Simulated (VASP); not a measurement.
# CrCu2O4 in VASP: single point with PBE

Aim: the single point of CrCu2O4 with PBE.

Everything below comes from runs of VASP 6.6.1. Logs are shortened: lines on timing, memory, paths and dates and some standing lists are left out, and cuts for length are marked.

**1. The cell of the first run**

The typed cell holds 14 atoms: a = 5.891 Å, b = 5.891 Å, c = 5.891 Å, α = 60.00°, β = 60.00°, γ = 60.00°.

**2. Single point, PBE**

Input file INCAR:

```
PREC     = Accurate       # precision mode
ENCUT    = 600            # plane-wave cutoff, eV
EDIFF    = 1E-6           # SCF threshold, eV
ISMEAR   = -1             # smearing method
SIGMA    = 0.0407         # smearing width, eV
LREAL    = False          # projectors in reciprocal space
LASPH    = True           # aspherical terms in the spheres
NELM     = 120            # most SCF steps
ALGO     = Normal         # electronic algorithm
ISIF     = 2              # what is computed and relaxed
LWAVE    = False          # write WAVECAR
LCHARG   = False          # write CHGCAR
GGA      = PE             # functional
NBANDS   = 71             # bands
GGA_COMPAT= False
```

Input file KPOINTS:

```
regular mesh
0
Gamma
  5 5 5
```

Input file POSCAR:

```
CrCu2O4
1.0
    0.0000000000      4.1657010000      4.1657010000
    4.1657010000      0.0000000000      4.1657010000
    4.1657010000      4.1657010000      0.0000000000
Cr Cu O
2 4 8
Direct
    0.3750000000      0.3750000000      0.3750000000
    0.6250000000      0.6250000000      0.6250000000
    0.0000000000      0.0000000000      0.5000000000
    0.0000000000      0.5000000000      0.0000000000
    0.0000000000      0.0000000000      0.0000000000
    0.5000000000      0.0000000000      0.0000000000
    0.2386000000      0.2385000000      0.2385000000
    0.2156000000      0.7615000000      0.7614000000
    0.2385000000      0.2386000000      0.7844000000
    0.7615000000      0.2156000000      0.7615000000
    0.7844000000      0.2385000000      0.2385000000
    0.7615000000      0.7614000000      0.7615000000
    0.2385000000      0.7844000000      0.2386000000
    0.7614000000      0.7615000000      0.2156000000
```

Potentials or basis: VASP PAW PBE potentials, release 64 (Cr_pv, Cu, O).

Launch:

```
$ cat potpaw_PBE.64/Cr_pv/POTCAR potpaw_PBE.64/Cu/POTCAR potpaw_PBE.64/O/POTCAR > POTCAR
$ mpirun -np 1 vasp_std > vasp.out
```

OUTCAR:

```text
PREC = Accurate
   ENCUT = 600
   EDIFF = 1E-6
   ISMEAR = -1
   LREAL = False
   LASPH = True
   NELM = 120
   ISIF = 2
   GGA = PE

 ion  position               nearest neighbor table
   1  0.375  0.375  0.375-   7 1.97   9 1.97  11 1.97  13 1.97
   2  0.625  0.625  0.625-   8 1.97  10 1.97  12 1.97  14 1.97
   3  0.000  0.000  0.500-   8 1.99  13 1.99  10 1.99  11 1.99  12 1.99   7 1.99
   4  0.000  0.500  0.000-   9 1.99  12 1.99   7 1.99  11 1.99   8 1.99  14 1.99
   5  0.000  0.000  0.000-  10 1.99  11 1.99   8 1.99   9 1.99  13 1.99  14 1.99
   6  0.500  0.000  0.000-   7 1.99  14 1.99  10 1.99  12 1.99  13 1.99   9 1.99
   7  0.239  0.239  0.239-   1 1.97   6 1.99   4 1.99   3 1.99
   8  0.216  0.761  0.761-   2 1.97   3 1.99   4 1.99   5 1.99
   9  0.239  0.239  0.784-   1 1.97   4 1.99   5 1.99   6 1.99
  10  0.761  0.216  0.761-   2 1.97   5 1.99   3 1.99   6 1.99
  11  0.784  0.239  0.239-   1 1.97   5 1.99   4 1.99   3 1.99
  12  0.761  0.761  0.761-   2 1.97   4 1.99   3 1.99   6 1.99
  13  0.239  0.784  0.239-   1 1.97   3 1.99   5 1.99   6 1.99
  14  0.761  0.761  0.216-   2 1.97   6 1.99   5 1.99   4 1.99

  LATTYP: Found a face centered cubic cell.
 ALAT       =     8.3314020000

  Lattice vectors:

 A1 = (   0.0000000000,   4.1657010000,   4.1657010000)
 A2 = (   4.1657010000,   0.0000000000,   4.1657010000)
 A3 = (   4.1657010000,   4.1657010000,   0.0000000000)

Analysis of symmetry for initial positions (statically):
=====================================================================
 Subroutine PRICEL returns:
 Original cell was already a primitive cell.

 Routine SETGRP: Setting up the symmetry group for a
 face centered cubic supercell.

 Subroutine GETGRP returns: Found  8 space group operations
 (whereof  2 operations were pure point group operations)
 out of a pool of 48 trial point group operations.

The static configuration has the point symmetry C_2 .
 The point group associated with its full space group is D_4 .

Analysis of symmetry for dynamics (positions and initial velocities):
=====================================================================
 Subroutine PRICEL returns:
 Original cell was already a primitive cell.

 Routine SETGRP: Setting up the symmetry group for a
 face centered cubic supercell.

 Subroutine GETGRP returns: Found  8 space group operations
[... 131 lines left out ...]
   PSTRESS=    0.0 pullay stress
   NELECT =     116.0000    total number of electrons
   NUPDOWN=      -1.0000    fix difference up-down
   EMIN   =  10.00;   EMAX   =-10.00  energy-range for DOS
   EFERMI =   0.00;   METHOD = LEGACY
   ISMEAR =    -1;   SIGMA  =   0.04  broadening in eV -4-tet -1-fermi 0-gaus
   EFERMI_NEDOS =   21; number of points for ismear=-14 and -15
   IALGO  =     38    algorithm
   IMIX   =      4    mixing-type and parameters
     AMIX     =   0.40;   BMIX     =  1.00
     AMIX_MAG =   1.60;   BMIX_MAG =  1.00
  volume/ion in A,a.u.               =      10.33        69.69
  Fermi-wavevector in a.u.,A,eV,Ry     =   1.521234  2.874716 31.485968  2.314153
  Thomas-Fermi vector in A             =   2.629977
   LORBIT       =      0    0 simple, 1 ext, 2 COOP (PROOUT), +10 PAW based schemes
   GGA     = PE    functional components
   LHFCALC =     F    Hartree Fock is set to
   AEXX    =    0.0000 exact exchange contribution
   IVDW    =     0    specifies the selected vdW correction
   LEPSILON=     F    determine dielectric tensor
   LRPA    =     F    only Hartree local field effects (RPA)
 non-spin polarized calculation
  energy-cutoff  :      600.00
  volume of cell :      144.58
 maximum number of plane-waves:      4909
   NGX = 23   NGY = 23   NGZ = 23

 number of electron     115.9999960 magnetization

 Free energy of the ion-electron system (eV)
  ---------------------------------------------------
  ext. energy  EPLUGINS =         0.00000000
  ---------------------------------------------------
  free energy    TOTEN  =       -85.01170910 eV

  energy without entropy =      -84.95813055  energy(sigma->0) =      -84.98491982

 E-fermi :   5.6595     XC(G=0): -11.6382

 val. band max:        5.6510872570   @ k =   0.0000   0.2000   0.2000
 cond. band min:       5.6596076088   @ k =   0.0000   0.4000   0.4000
 fundamental gap:      0.0085203518
 Fermi energy:         5.6595289283

 k-point     1 :       0.0000    0.0000    0.0000
  band No.  band energies     occupation
      1     -38.4037      2.00000
      2     -38.4037      2.00000
      3     -38.4037      2.00000
      4     -38.3989      2.00000
      5     -38.3988      2.00000
      6     -38.3988      2.00000
[... 1303 lines left out ...]
     69      11.2181      0.00000
     70      11.8127      0.00000
 [bands above 70 left out]

------------------------ aborting loop because EDIFF is reached ----------------------------------------

  FORCE on cell =-STRESS in cart. coord.  units (eV):
  Direction    XX          YY          ZZ          XY          YZ          ZX
  --------------------------------------------------------------------------------------
  -------------------------------------------------------------------------------------
  Total       -3.2448982     -3.2448982     -3.2448391      0.0000000      0.0000000      0.0000000
  in kB      -35.9598098    -35.9598098    -35.9591548      0.0000000      0.0000000      0.0000000
  external PRESSURE =     -35.9595915 kB  Pullay stress =       0.0000000 kB

 VOLUME and BASIS-vectors are now :
 -----------------------------------------------------------------------------
  energy-cutoff  :      600.00
  volume of cell :      144.58
      direct lattice vectors                 reciprocal lattice vectors
     0.000000000  4.165701000  4.165701000    -0.120027818  0.120027818  0.120027818
     4.165701000  0.000000000  4.165701000     0.120027818 -0.120027818  0.120027818
     4.165701000  4.165701000  0.000000000     0.120027818  0.120027818 -0.120027818

 POSITION                                       TOTAL-FORCE (eV/Angst)
 -----------------------------------------------------------------------------------
      3.12428      3.12428      3.12428        -0.000000      0.000000     -0.000000
      5.20713      5.20713      5.20713        -0.000000      0.000000     -0.000000
      2.08285      2.08285      0.00000         0.001777     -0.001777     -0.000000
      2.08285      0.00000      2.08285         0.001777      0.001777     -0.000000
      0.00000      0.00000      0.00000        -0.001777      0.001777     -0.000000
      0.00000      2.08285      2.08285        -0.001777     -0.001777     -0.000000
      1.98704      1.98746      1.98746         2.274448      2.268826      2.270496
      6.34395      4.06989      4.07031        -2.268826      2.274448      2.270496
      4.26151      4.26110      1.98746        -2.274448     -2.268826      2.270496
      4.07031      6.34436      4.07031         2.268826     -2.274448      2.270496
      1.98704      4.26110      4.26110         2.274448     -2.268826     -2.270496
      6.34395      6.34436      6.34395        -2.268826     -2.274448     -2.270496
      4.26151      1.98746      4.26110        -2.274448      2.268826     -2.270496
      4.07031      4.06989      6.34395         2.268826      2.274448     -2.270496
 -----------------------------------------------------------------------------------
    total drift:                               -0.000000      0.000000      0.000000

  FREE ENERGIE OF THE ION-ELECTRON SYSTEM (eV)
  ---------------------------------------------------
  free  energy   TOTEN  =       -85.0117090966 eV

  energy  without entropy=      -84.9581305499  energy(sigma->0) =      -84.98491982
```

OSZICAR:

```text
N       E                     dE             d eps       ncg     rms          rms(c)
DAV:   1     0.175319017159E+04    0.17532E+04   -0.60233E+04  2580   0.258E+03
DAV:   2     0.286170631980E+03   -0.14670E+04   -0.13891E+04  2563   0.672E+02
DAV:   3    -0.643959664586E+02   -0.35057E+03   -0.31682E+03  3195   0.301E+02
DAV:   4    -0.113611640432E+03   -0.49216E+02   -0.47250E+02  3844   0.118E+02
[... 12 lines left out ...]
DAV:  17    -0.850117792003E+02    0.23829E-03   -0.63830E-04  4153   0.263E-01    0.141E-01
DAV:  18    -0.850117243081E+02    0.54892E-04   -0.85711E-05  4152   0.129E-01    0.792E-02
DAV:  19    -0.850117165406E+02    0.77675E-05   -0.20542E-05  3881   0.438E-02    0.486E-02
DAV:  20    -0.850117091642E+02    0.73765E-05   -0.10084E-05  2184   0.217E-02    0.592E-03
DAV:  21    -0.850117090966E+02    0.67574E-07   -0.17333E-06  1794   0.986E-03
   1 F= -.85011709E+02 E0= -.84984920E+02  d E =-.535785E-01
```

stdout:

```text
POSCAR found type information on POSCAR CrCuO
 POSCAR found :  3 types and      14 ions
 scaLAPACK will be used
 LDA part: xc-table for (Slater+PW92), standard interpolation
 POSCAR, INCAR and KPOINTS ok, starting setup
 FFT: planning ... GRIDC
 FFT: planning ... GRID_SOFT
 FFT: planning ... GRID
 WAVECAR not read
 entering main loop
```

Wall time 7.2 min (1 thread of Intel Xeon (Emerald Rapids), shared host); peak memory 0.42 GiB.

What came out:

- Free energy: -85.0117 eV
- Pressure: -3.6 GPa
- Largest force: 3.934 eV/Å
- Band gap on the k mesh: zero (bands 58 and 59 overlap by 0.26 eV)

Forces in eV/Å, atoms in the order of the input:
```
Cr   0.000  0.000  0.000
Cr   0.000  0.000  0.000
Cu   0.002 -0.002  0.000
Cu   0.002  0.002  0.000
Cu  -0.002  0.002  0.000
Cu  -0.002 -0.002  0.000
O    2.274  2.269  2.270
O   -2.269  2.274  2.270
O   -2.274 -2.269  2.270
O    2.269 -2.274  2.270
O    2.274 -2.269 -2.270
O   -2.269 -2.274 -2.270
O   -2.274  2.269 -2.270
O    2.269  2.274 -2.270
```

Levels at points of the mesh, in eV from the Fermi level:
| k point | band 55 | band 56 | band 57 | band 58 | band 59 | band 60 | band 61 | band 62 |
| --- | --- | --- | --- | --- | --- | --- | --- | --- |
| (0.00, 0.00, 0.00) | -1.08 | -0.12 | -0.12 | 0.22 | 0.22 | 0.22 | 1.03 | 1.03 |

Caveat: the cell stands under tension; the run has no spin polarisation; semilocal functionals often make such compounds metallic where correlation or magnetic order opens a gap, which also shifts bond lengths; forces of over 1 eV/Å act on the atoms, so gaps and moduli don't describe the material at rest. Spin polarisation is off, so any magnetic state and its effect on volume and gap are missing.
